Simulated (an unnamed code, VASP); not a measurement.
## Two plane-wave programs on NaI

```xyz
4
Lattice="4.6222 0.0000 0.0000 0.0000 4.2697 0.0000 0.0000 0.0000 7.7984" Properties=species:S:1:pos:R:3 pbc="T T T"
Na    1.1556    2.1349    2.1448
Na    3.4667    2.1349    5.6536
I     1.1556    0.0000    5.7897
I     3.4667    0.0000    2.1587
```

Alike in both runs: task single point; functional PBE; k mesh 6 × 8 × 4; occupations gaussian, width 0.05 eV; no spin polarisation.

```csv
,VASP,unnamed code
version,VASP 6.6.1,unnamed code
potentials or method,"VASP PAW PBE potentials, release 64 (Na_pv, I)","scalar-relativistic, plane waves, PAW"
plane-wave cutoff (eV),500,420
valence electrons in the cell,28,52
```

The unnamed code gave:

```
gap on the k mesh at the Fermi level (eV)                     : 2.75
pressure (GPa)                                                : 0.2
traceless stress, the component that is largest in VASP (GPa) : -0.11
rms of the force components (eV/Å)                            : 0.038
```

Task: What did VASP give for the same quantities?

Result: gap on the k mesh at the Fermi level (eV): 2.74; pressure (GPa): 0.2; traceless stress, the component that is largest in VASP (GPa): -0.11; rms of the force components (eV/Å): 0.038.

Atom by atom the forces differ by 0.000 eV/Å (rms over components). VASP's potentials hold 28 valence electrons a cell and the unnamed code's 52, so a difference there can come from the potentials and not from the codes.

Neither program's run includes spin-orbit coupling.

Cost of the runs:

|  | VASP | unnamed code |
| --- | --- | --- |
| wall time | not given | 44 s |
| run on | 1 core | 1 thread |
| processor | Intel Xeon Platinum 8488C (Sapphire Rapids) | Arm Neoverse V1 |
| launch command | `mpirun -np 1 vasp_std > vasp.out` | `dft run input.yaml --threads 1 --pin off --max-ram 2560MiB --backend cpu --events-out ev --progress --plain --runs-dir out` |

Each time is that of a single run on a host shared with other jobs, which can slow it. A run may also have computed things that aren't shown. The unnamed code was a development build. These times show the scale of the cost.
